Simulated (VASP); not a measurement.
Write the native input for VASP 6.6.1 that does the following.

```yaml
Task: single point
Functional: PBE
Potentials_or_basis: VASP PAW PBE potentials, release 64 (Na_pv, Li_sv, S)
Cutoff: 750 eV
k_mesh: 4 × 4 × 4
Occupations: gaussian, width 0.1 eV
Spin: no spin polarisation
Dipole_correction: no
Further_INCAR_settings: ALGO = Normal; EDIFF = 1e-06; NBANDS = 19
```

The structure of NaLi3S lies in POSCAR:

```
NaLi3S
1.0
    4.5837419000      0.0000000000      0.0000000000
    0.0000000000      4.5837419000      0.0000000000
    0.0000000000      0.0000000000      4.5837419000
Na Li S
1 3 1
Direct
    0.5000000000      0.5000000000      0.5000000000
    0.0000000000      0.5000000000      0.5000000000
    0.5000000000      0.0000000000      0.5000000000
    0.5000000000      0.5000000000      0.0000000000
    0.0000000000      0.0000000000      0.0000000000
```

The cell was generated, and may not be a known phase.

One way to write it, as run:

INCAR

```
ALGO = Normal ; EDIFF = 1E-6
ENCUT = 750 ; GGA = PE
GGA_COMPAT = F ; ISIF = 2
ISMEAR = 0 ; LASPH = T
LCHARG = T ; LELF = T
LREAL = F ; LVHAR = T
LWAVE = F ; NBANDS = 19
NELM = 120 ; PREC = Accurate
SIGMA = 0.1
```

KPOINTS

```
k-points
0
Gamma
  4 4 4
```

Potentials or basis: VASP PAW PBE potentials, release 64 (Na_pv, Li_sv, S).

Command:

```console
$ cat potpaw_PBE.64/Na_pv/POTCAR potpaw_PBE.64/Li_sv/POTCAR potpaw_PBE.64/S/POTCAR > POTCAR
$ mpirun -np 1 vasp_std > vasp.out
```

Results of the run:

```json
{
  "Pressure": "3.0 GPa",
  "Band gap on the k mesh": "0.63 eV"
}
```

Caveat: the cell stands under pressure.

It took 26 s on 1 thread of Intel Xeon 8481C, on a shared host, peak memory 0.26 GiB.
